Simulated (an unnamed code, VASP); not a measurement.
# Two plane-wave programs on ZrH4

Contents of INCAR:

```
SYSTEM = ZrH4
PREC = Accurate
ENCUT = 600
EDIFF = 1E-7
ISMEAR = 0
SIGMA = 0.1
LREAL = .False.
LASPH = .True.
NELM = 60
ALGO = Normal
ISIF = 3
LWAVE = .False.
LCHARG = .False.
GGA = PE
IBRION = 2
NSW = 100
EDIFFG = -0.01
```

File KPOINTS:

```
regular mesh
0
Gamma
  12 12 12
  0 0 0
```

Contents of POSCAR:

```
ZrH4
1.0
    3.1718833079      0.0000000000      0.0000000000
    0.0000000000      3.1718833079      0.0000000000
    0.0000000000      0.0000000000      3.1718833079
Zr H
1 4
Direct
    0.0000000000      0.0000000000      0.0000000000
    0.5000000000      0.5000000000      0.5000000000
    0.0000000000      0.5000000000      0.5000000000
    0.5000000000      0.0000000000      0.5000000000
    0.5000000000      0.5000000000      0.0000000000
```

Input for the unnamed code:

```yaml
crystal:
  lattice:
    - [3.1718833079, 0.0, 0.0]
    - [0.0, 3.1718833079, 0.0]
    - [0.0, 0.0, 3.1718833079]
  atoms:
    - { symbol: Zr, position: [0.0, 0.0, 0.0] }
    - { symbol: H, position: [0.5, 0.5, 0.5] }
    - { symbol: H, position: [0.0, 0.5, 0.5] }
    - { symbol: H, position: [0.5, 0.0, 0.5] }
    - { symbol: H, position: [0.5, 0.5, 0.0] }
basis:
  ecutwfc: 420
kpoints:
  mp_grid: { grid: [12, 12, 12] }
hamiltonian:
  xc: pbe
scf:
  occupations: { method: gaussian, width: 0.1 }
output:
  forces: true
  stress: true
  eigenvalues: true
  write_density: true
  write_potential: true
  elf: true
  volumetric_format: npy
relax:
  adjacent_minimum: "off"
  f_tol: 0.01
  max_steps: 80
  cell: { stress_tol: 0.05 }
```

Alike in both runs: task relaxation of cell and atoms; functional PBE; k mesh 12 × 12 × 12; occupations gaussian, width 0.1 eV; no spin polarisation.

|  | VASP | unnamed code |
| --- | --- | --- |
| version | VASP 6.6.1 | unnamed code |
| potentials or method | VASP PAW PBE potentials, release 64 (Zr_sv, H) | scalar-relativistic, plane waves, PAW |
| plane-wave cutoff (eV) | 600 | 420 |
| valence electrons in the cell | 16 | 16 |

The unnamed code gave:

```
gap on the k mesh at the Fermi level, each at its own relaxed structure (eV)  : none
relaxed volume (Å³/atom)                                                      : 6.39
relaxed length of the cell vector where the two differ most in proportion (Å) : 3.172
```

Question: Which values does VASP return?

Answer: gap on the k mesh at the Fermi level, each at its own relaxed structure (eV): none; relaxed volume (Å³/atom): 6.38; relaxed length of the cell vector where the two differ most in proportion (Å): 3.172.

A gap of «none» marks a metal or a gap that the smearing closes.

Noted on VASP's run: the relaxation stopped at its first step, so nothing moved.

Cost of the runs:

- unnamed code: 22 s of wall time on 1 thread of an Intel Xeon at 2.5 GHz (Skylake/Cascade Lake), started by `dft run input.yaml --threads 1 --pin off --max-ram 2560MiB --backend cpu --events-out ev --progress --plain --runs-dir out`.

Each time is that of a single run on a shared host, so it is rough. The unnamed code's time covers its whole relaxation, of 4 steps. The unnamed code was a development build. These times show the scale of the cost.
